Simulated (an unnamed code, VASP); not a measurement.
Two plane-wave programs on Nb

```
Nb
1.0
     4.62819    0.00000    0.00000
    -2.31409    4.00813    0.00000
     0.00000    0.00000   19.77890
Nb
5
Cartesian
  3.4711 0.6680 8.2400
  -1.1570 3.3401 9.0382
  1.1570 2.0041 9.8895
  3.4711 0.6680 10.7407
  -1.1570 3.3401 11.5389
```

Alike in both runs: functional PBEsol; k mesh 10 × 10 × 1; occupations fermi-dirac, width 0.05 eV; no spin polarisation.

The unnamed code relaxed the structure, and its values are those at the end. VASP's run is a single point on that final structure, the one shown.

```csv
,VASP,unnamed code
version,VASP 6.6.1,unnamed code
potentials or method,"VASP PAW PBE potentials, release 64 (Nb_sv)","PAW with the unnamed code's default frozen-core files, scalar-relativistic"
plane-wave cutoff (eV),520,420
valence electrons in the cell,65,65
```

|  | VASP | unnamed code | unnamed code less VASP |
| --- | --- | --- | --- |
| rms of the force components (eV/Å) | 0.005 | 0.002 | -0.0026 |

VASP's potentials were made for PBE, not for PBEsol. The unnamed code's warnings: stress scf threshold loose.

Time and hardware:

- unnamed code: 58 s of wall time on 2 threads of an Arm Neoverse V1, started by `dft run input.yaml --threads 2 --pin off --max-ram 4096MiB --backend cpu --events-out ev --progress --plain --runs-dir out`.

Each time is that of a single run on a shared host, so it is rough. The unnamed code's time covers its whole relaxation, of 6 steps. The unnamed code was a development build. These times show the scale of the cost.
